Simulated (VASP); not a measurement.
# RbPrSn (Pmmm) in VASP: notebook

Runs on RbPrSn. Level: PBE. Tasks: single point, relaxation of cell and atoms.

All numbers are computed with VASP 6.6.1; they aren't measurements. Logs are shortened: lines on timing, memory, paths and dates and some standing lists are left out, and cuts for length are marked.

## Step 1: The cell of the first run

The structure is orthorhombic, space group Pmmm (No. 47). Conventional cell: a = 4.457 Å, b = 4.489 Å, c = 5.485 Å, α = 90.00°, β = 90.00°, γ = 90.00°. Within 4.2 Å of Rb (site symmetry mmm) lie 4 Sn at 3.16 Å and 4 Pr at 3.53 Å. Within 4.6 Å of Pr (site symmetry mmm) lie 4 Rb at 3.53 Å and 4 Sn at 3.54 Å and 4 Pr at 4.46 to 4.49 Å. Within 4.2 Å of Sn (site symmetry mmm) lie 4 Rb at 3.16 Å and 4 Pr at 3.54 Å.

The cell was generated, and may not be a known phase.

## Step 2: Single point, PBE

The input, INCAR:

```
SYSTEM = RbPrSn
  PREC = Accurate
  ENCUT = 500
  EDIFF = 1E-6
  ISMEAR = 0
  SIGMA = 0.1
  LREAL = .FALSE.
  LASPH = .TRUE.
  NELM = 200
  ALGO = Normal
  ISIF = 2
  LWAVE = .FALSE.
  LCHARG = .FALSE.
  GGA = PE
  NBANDS = 24
  GGA_COMPAT = .FALSE.
  LMAXMIX = 6
```

The input, KPOINTS:

```
Automatic mesh
0
G
  4 4 4
  0 0 0
```

The input, POSCAR:

```
RbPrSn
1.0
    4.4568402900      0.0000000000      0.0000000000
    0.0000000000      4.4887346200      0.0000000000
    0.0000000000      0.0000000000      5.4846126100
Rb Pr Sn
1 1 1
Direct
    0.5000000000      0.0000000000      0.0000000000
    0.0000000000      0.0000000000      0.5000000000
    0.0000000000      0.5000000000      0.0000000000
```

Potentials or basis: VASP PAW PBE potentials, release 64 (Rb_sv, Pr_3, Sn_d), 4f in core.

On the command line:

```sh
$ cat potpaw_PBE.64/Rb_sv/POTCAR potpaw_PBE.64/Pr_3/POTCAR potpaw_PBE.64/Sn_d/POTCAR > POTCAR
$ mpirun -np 1 vasp_std > vasp.out
```

OUTCAR:

```text
SYSTEM = RbPrSn
   PREC = Accurate
   ENCUT = 500
   EDIFF = 1E-6
   ISMEAR = 0
   LREAL = .FALSE.
   LASPH = .TRUE.
   NELM = 200
   ISIF = 2
   GGA = PE

 ion  position               nearest neighbor table
   1  0.500  0.000  0.000-   3 3.16   3 3.16   3 3.16   3 3.16   2 3.53   2 3.53   2 3.53   2 3.53

   2  0.000  0.000  0.500-   1 3.53   1 3.53   1 3.53   1 3.53   3 3.54   3 3.54   3 3.54   3 3.54

   3  0.000  0.500  0.000-   1 3.16   1 3.16   1 3.16   1 3.16   2 3.54   2 3.54   2 3.54   2 3.54

  LATTYP: Found a simple orthorhombic cell.
 ALAT       =     4.4568402900
 B/A-ratio  =     1.0071562650
 C/A-ratio  =     1.2306055979

  Lattice vectors:

 A1 = (   4.4568402900,   0.0000000000,   0.0000000000)
 A2 = (   0.0000000000,   4.4887346200,   0.0000000000)
 A3 = (   0.0000000000,   0.0000000000,   5.4846126100)

Analysis of symmetry for initial positions (statically):
=====================================================================
 Subroutine PRICEL returns:
 Original cell was already a primitive cell.

 Routine SETGRP: Setting up the symmetry group for a
 simple orthorhombic supercell.

 Subroutine GETGRP returns: Found  8 space group operations
 (whereof  8 operations were pure point group operations)
 out of a pool of  8 trial point group operations.

The static configuration has the point symmetry D_2h.

Analysis of symmetry for dynamics (positions and initial velocities):
=====================================================================
 Subroutine PRICEL returns:
 Original cell was already a primitive cell.

 Routine SETGRP: Setting up the symmetry group for a
 simple orthorhombic supercell.

 Subroutine GETGRP returns: Found  8 space group operations
 (whereof  8 operations were pure point group operations)
 out of a pool of  8 trial point group operations.

The dynamic configuration has the point symmetry D_2h.

 Subroutine INISYM returns: Found  8 space group operations
 (whereof  8 operations are pure point group operations),
 and found     1 'primitive' translations

----------------------------------------------------------------------------------------

                                     Primitive cell

  volume of cell :     109.7228

  direct lattice vectors                    reciprocal lattice vectors
[... 81 lines left out ...]
   ISTART =      0    job   : 0-new  1-cont  2-samecut
   ICHARG =      2    charge: 1-file 2-atom 10-const
   ISPIN  =      1    spin polarized calculation?
   LNONCOLLINEAR =      F non collinear calculations
   LSORBIT =      F    spin-orbit coupling
   LASPH  =      T    aspherical Exc in radial PAW
   ENCUT  =  500.0 eV  36.75 Ry    6.06 a.u.   8.13  8.18 10.00*2*pi/ulx,y,z
   NELM   =    200;   NELMIN=  2; NELMDL= -5     # of ELM steps
   EDIFF  = 0.1E-05   stopping-criterion for ELM
   LREAL  =      F    real-space projection
   EDIFFG = 0.1E-04   stopping-criterion for IOM
   NSW    =      0    number of steps for IOM
   IBRION =     -1    ionic relax: 0-MD 1-quasi-New 2-CG
   NFREE  =      0    steps in history (QN), initial steepest desc. (CG)
   ISIF   =      2    stress and relaxation
   ISYM   =      2    0-nonsym 1-usesym 2-fastsym
   POTIM  = 0.5000    time-step for ionic-motion
   TEBEG  =    0.0;   TEEND  =   0.0 temperature during run
   PSTRESS=    0.0 pullay stress
   NELECT =      34.0000    total number of electrons
   NUPDOWN=      -1.0000    fix difference up-down
   EMIN   =  10.00;   EMAX   =-10.00  energy-range for DOS
   EFERMI =   0.00;   METHOD = LEGACY
   ISMEAR =     0;   SIGMA  =   0.10  broadening in eV -4-tet -1-fermi 0-gaus
   EFERMI_NEDOS =   21; number of points for ismear=-14 and -15
   IALGO  =     38    algorithm
   IMIX   =      4    mixing-type and parameters
     AMIX     =   0.40;   BMIX     =  1.00
     AMIX_MAG =   1.60;   BMIX_MAG =  1.00
  volume/ion in A,a.u.               =      36.57       246.82
  Fermi-wavevector in a.u.,A,eV,Ry     =   1.107819  2.093474 16.697927  1.227263
  Thomas-Fermi vector in A             =   2.244338
   LORBIT       =      0    0 simple, 1 ext, 2 COOP (PROOUT), +10 PAW based schemes
   GGA     = PE    functional components
   LHFCALC =     F    Hartree Fock is set to
   AEXX    =    0.0000 exact exchange contribution
   IVDW    =     0    specifies the selected vdW correction
   LEPSILON=     F    determine dielectric tensor
   LRPA    =     F    only Hartree local field effects (RPA)
 non-spin polarized calculation
 Gauss-broadening in eV      SIGMA  =   0.10
  energy-cutoff  :      500.00
  volume of cell :      109.72
 maximum number of plane-waves:      2820
 NGX is ok and might be reduce to    36

 number of electron      33.9999993 magnetization

 Free energy of the ion-electron system (eV)
  ---------------------------------------------------
  ext. energy  EPLUGINS =         0.00000000
  ---------------------------------------------------
  free energy    TOTEN  =        -7.86986950 eV

  energy without entropy =       -7.85892230  energy(sigma->0) =       -7.86439590

 E-fermi :   3.5961     XC(G=0):  -8.8530

 val. band max:        3.5152986089   @ k =   0.0000   0.5000   0.2500
 cond. band min:       3.5998663450   @ k =   0.2500   0.2500   0.5000
 fundamental gap:      0.0845677362
 Fermi energy:         3.5960874850

 k-point     1 :       0.0000    0.0000    0.0000
  band No.  band energies     occupation
      1     -33.8701      2.00000
      2     -23.9966      2.00000
      3     -17.4061      2.00000
      4     -17.4000      2.00000
      5     -17.3059      2.00000
      6     -17.2050      2.00000
[... 637 lines left out ...]
     23       6.6901      0.00000
     24       8.0366      0.00000

 [... further k-points ...]
[... 5 lines left out ...]
  --------------------------------------------------------------------------------------
  -------------------------------------------------------------------------------------
  Total        7.6793714      2.0013869     -1.2265813     -0.0000000      0.0000000      0.0000000
  in kB      112.1345109     29.2243375    -17.9105932     -0.0000000      0.0000000      0.0000000
  external PRESSURE =      41.1494184 kB  Pullay stress =       0.0000000 kB

 VOLUME and BASIS-vectors are now :
 -----------------------------------------------------------------------------
  energy-cutoff  :      500.00
  volume of cell :      109.72
      direct lattice vectors                 reciprocal lattice vectors
     4.456840290  0.000000000  0.000000000     0.224374206  0.000000000  0.000000000
     0.000000000  4.488734620  0.000000000     0.000000000  0.222779933  0.000000000
     0.000000000  0.000000000  5.484612610     0.000000000  0.000000000  0.182328283

 POSITION                                       TOTAL-FORCE (eV/Angst)
 -----------------------------------------------------------------------------------
      2.22842      0.00000      0.00000         0.000000      0.000000      0.000000
      0.00000      0.00000      2.74231         0.000000      0.000000      0.000000
      0.00000      2.24437      0.00000         0.000000      0.000000      0.000000
 -----------------------------------------------------------------------------------
    total drift:                                0.000000      0.000000     -0.000000

  FREE ENERGIE OF THE ION-ELECTRON SYSTEM (eV)
  ---------------------------------------------------
  free  energy   TOTEN  =        -7.8698694979 eV

  energy  without entropy=       -7.8589223043  energy(sigma->0) =       -7.86439590
```

OSZICAR:

```text
N       E                     dE             d eps       ncg     rms          rms(c)
DAV:   1     0.300292317986E+03    0.30029E+03   -0.15872E+04  1328   0.148E+03
DAV:   2     0.224244859645E+02   -0.27787E+03   -0.26790E+03  1344   0.412E+02
DAV:   3    -0.553874951036E+01   -0.27963E+02   -0.27508E+02  1768   0.121E+02
DAV:   4    -0.829419627670E+01   -0.27554E+01   -0.27441E+01  2192   0.280E+01
DAV:   5    -0.834485767220E+01   -0.50661E-01   -0.50652E-01  1752   0.349E+00    0.970E+00
DAV:   6    -0.793347622849E+01    0.41138E+00   -0.13225E+00  1720   0.415E+00    0.466E+00
DAV:   7    -0.787459991536E+01    0.58876E-01   -0.27516E-01  1784   0.336E+00    0.268E+00
DAV:   8    -0.787012026872E+01    0.44796E-02   -0.79451E-02  1952   0.155E+00    0.533E-01
DAV:   9    -0.786978370602E+01    0.33656E-03   -0.93397E-03  1752   0.585E-01    0.104E-01
DAV:  10    -0.786986642294E+01   -0.82717E-04   -0.64312E-04  1840   0.128E-01    0.430E-02
DAV:  11    -0.786986180407E+01    0.46189E-05   -0.95494E-05  1712   0.686E-02    0.255E-02
DAV:  12    -0.786986995483E+01   -0.81508E-05   -0.12845E-05  1952   0.212E-02    0.380E-03
DAV:  13    -0.786986949791E+01    0.45692E-06   -0.37172E-07  1096   0.418E-03
   1 F= -.78698695E+01 E0= -.78643959E+01  d E =-.109472E-01
```

stdout:

```text
POSCAR found type information on POSCAR RbPrSn
 POSCAR found :  3 types and       3 ions
 scaLAPACK will be used
 LDA part: xc-table for (Slater+PW92), standard interpolation
 POSCAR, INCAR and KPOINTS ok, starting setup
 FFT: planning ... GRIDC
 FFT: planning ... GRID_SOFT
 FFT: planning ... GRID
 WAVECAR not read
 entering main loop
```

Wall time 49 s (1 thread of Intel Xeon Platinum 8259CL at 2.50GHz (Skylake/Cascade Lake), shared host); peak memory 0.26 GiB.

What came out:

```
Free energy            : -7.8699 eV
Pressure               : 4.1 GPa
Band gap on the k mesh : zero (bands 17 and 18 overlap by 0.51 eV)
```

Stress tensor (GPa, compression positive):
```
11.21  0.00  0.00
 0.00  2.92  0.00
 0.00  0.00 -1.79
```

Levels at points of the mesh, in eV from the Fermi level:
```tsv
k point	band 15	band 16	band 17	band 18	band 19	band 20
(0.00, 0.00, 0.00)	-1.63	-0.23	-0.15	0.62	1.10	1.26
(0.50, 0.00, 0.00)	-1.99	-0.16	0.02	0.28	1.01	1.33
(0.00, 0.50, 0.00)	-2.93	-1.95	-1.05	-0.30	0.78	2.18
(0.50, 0.50, 0.00)	-1.42	-1.19	-1.12	1.32	1.67	1.73
(0.00, 0.00, 0.50)	-2.59	-0.50	-0.22	0.90	1.09	2.10
(0.50, 0.00, 0.50)	-2.31	-1.98	-1.04	0.52	0.75	1.02
(0.00, 0.50, 0.50)	-1.77	-1.46	-0.31	0.28	1.32	1.34
(0.50, 0.50, 0.50)	-0.78	-0.34	0.09	0.11	0.16	0.34
```

Caveat: the stress differs along the axes, from -2 to 11 GPa; spin-orbit coupling is left out, which moves the levels of the heavy elements; the 4f electrons are frozen in the core, so they carry no moment and show no levels. Spin polarisation is off, so any magnetic state and its effect on volume and gap are missing.

## Step 3: Single point, PBE

This run uses another cell than the first one, of 47.13 Å³/atom.

The input, INCAR:

```
ALGO = Normal
EDIFF = 1E-6
ENCUT = 500
GGA = PE
GGA_COMPAT = False
ISIF = 2
ISMEAR = 0
LASPH = True
LCHARG = True
LELF = True
LMAXMIX = 6
LREAL = False
LVHAR = True
LWAVE = False
NBANDS = 24
NELM = 200
PREC = Accurate
SIGMA = 0.1
```

The input, KPOINTS:

```
k-points
0
Gamma
  4 4 4
```

The input, POSCAR:

```
RbPrSn
1.0
    7.0272625270      0.0000000000      0.0000000000
    0.0000000000      4.1182340873      0.0000000000
    0.0000000000      0.0000000000      4.8851428129
Rb Pr Sn
1 1 1
Direct
    0.5000000000      0.0000000000      0.0000000000
    0.0000000000      0.0000000000      0.5000000000
    0.0000000000      0.5000000000      0.0000000000
```

Potentials or basis: VASP PAW PBE potentials, release 64 (Rb_sv, Pr_3, Sn_d), 4f in core.

On the command line:

```sh
$ cat potpaw_PBE.64/Rb_sv/POTCAR potpaw_PBE.64/Pr_3/POTCAR potpaw_PBE.64/Sn_d/POTCAR > POTCAR
$ mpirun -np 1 vasp_std > vasp.out
```

OUTCAR:

```text
EDIFF = 1E-6
   ENCUT = 500
   GGA = PE
   ISIF = 2
   ISMEAR = 0
   LASPH = True
   LREAL = False
   NELM = 200
   PREC = Accurate

 ion  position               nearest neighbor table
   1  0.500  0.000  0.000-   3 4.07   3 4.07   3 4.07   3 4.07   2 4.28   2 4.28   2 4.28   2 4.28

   2  0.000  0.000  0.500-   3 3.19   3 3.19   3 3.19   3 3.19   1 4.28   1 4.28   1 4.28   1 4.28

   3  0.000  0.500  0.000-   2 3.19   2 3.19   2 3.19   2 3.19   1 4.07   1 4.07   1 4.07   1 4.07

  LATTYP: Found a simple orthorhombic cell.
 ALAT       =     4.1182340873
 B/A-ratio  =     1.1862227133
 C/A-ratio  =     1.7063776313

  Lattice vectors:

 A1 = (   0.0000000000,   4.1182340873,   0.0000000000)
 A2 = (   0.0000000000,   0.0000000000,   4.8851428129)
 A3 = (   7.0272625270,   0.0000000000,   0.0000000000)

Analysis of symmetry for initial positions (statically):
=====================================================================
 Subroutine PRICEL returns:
 Original cell was already a primitive cell.

[... 163 lines left out ...]

 Free energy of the ion-electron system (eV)
  ---------------------------------------------------
  ext. energy  EPLUGINS =         0.00000000
  ---------------------------------------------------
  free energy    TOTEN  =       -10.04726786 eV

  energy without entropy =      -10.03572170  energy(sigma->0) =      -10.04149478

 E-fermi :   2.2854     XC(G=0):  -7.7049

 val. band max:        2.2564580267   @ k =   0.2500   0.2500   0.0000
 cond. band min:       2.2920532788   @ k =   0.0000   0.5000   0.5000
 fundamental gap:      0.0355952521
 Fermi energy:         2.2853824535

 k-point     1 :       0.0000    0.0000    0.0000
  band No.  band energies     occupation
      1     -34.5883      2.00000
      2     -25.9768      2.00000
      3     -18.2843      2.00000
      4     -18.2588      2.00000
      5     -18.2507      2.00000
      6     -18.2392      2.00000
[... 637 lines left out ...]
     23       6.4642      0.00000
     24       6.7048      0.00000

 [... further k-points ...]
[... 5 lines left out ...]
  --------------------------------------------------------------------------------------
  -------------------------------------------------------------------------------------
  Total        0.0024449      0.0923374      0.0826789      0.0000000      0.0000000      0.0000000
  in kB        0.0277071      1.0464386      0.9369814      0.0000000      0.0000000      0.0000000
  external PRESSURE =       0.6703757 kB  Pullay stress =       0.0000000 kB

 VOLUME and BASIS-vectors are now :
 -----------------------------------------------------------------------------
  energy-cutoff  :      500.00
  volume of cell :      141.38
      direct lattice vectors                 reciprocal lattice vectors
     7.027262527  0.000000000  0.000000000     0.142302923  0.000000000  0.000000000
     0.000000000  4.118234087  0.000000000     0.000000000  0.242822525  0.000000000
     0.000000000  0.000000000  4.885142813     0.000000000  0.000000000  0.204702306

 POSITION                                       TOTAL-FORCE (eV/Angst)
 -----------------------------------------------------------------------------------
      3.51363      0.00000      0.00000         0.000000      0.000000      0.000000
      0.00000      0.00000      2.44257         0.000000      0.000000      0.000000
      0.00000      2.05912      0.00000         0.000000      0.000000      0.000000
 -----------------------------------------------------------------------------------
    total drift:                                0.000000      0.000000      0.000000

  FREE ENERGIE OF THE ION-ELECTRON SYSTEM (eV)
  ---------------------------------------------------
  free  energy   TOTEN  =       -10.0472678576 eV

  energy  without entropy=      -10.0357217034  energy(sigma->0) =      -10.04149478
```

stdout:

```text
POSCAR found type information on POSCAR RbPrSn
 POSCAR found :  3 types and       3 ions
 scaLAPACK will be used
 LDA part: xc-table for (Slater+PW92), standard interpolation
 POSCAR, INCAR and KPOINTS ok, starting setup
 FFT: planning ... GRIDC
 FFT: planning ... GRID_SOFT
 FFT: planning ... GRID
 WAVECAR not read
 entering main loop
```

Wall time 65 s (1 thread of Intel Xeon Platinum 8259CL at 2.50GHz (Skylake/Cascade Lake), shared host); peak memory 0.3 GiB.

What came out:

- Free energy: -10.0473 eV
- Pressure: 0.1 GPa
- Band gap on the k mesh: zero (bands 17 and 18 overlap by 1.17 eV)

Stress tensor (GPa, compression positive):
```
0.00 0.00 0.00
0.00 0.10 0.00
0.00 0.00 0.09
```

Caveat: the k points lie up to 0.38 Å⁻¹ apart, too coarse for converged energies and pressures of a metal; spin-orbit coupling is left out, which moves the levels of the heavy elements; the 4f electrons are frozen in the core, so they carry no moment and show no levels.

[end of part 1 of 2]

The gap in the log of VASP goes by the Fermi energy; the results here count the filled bands.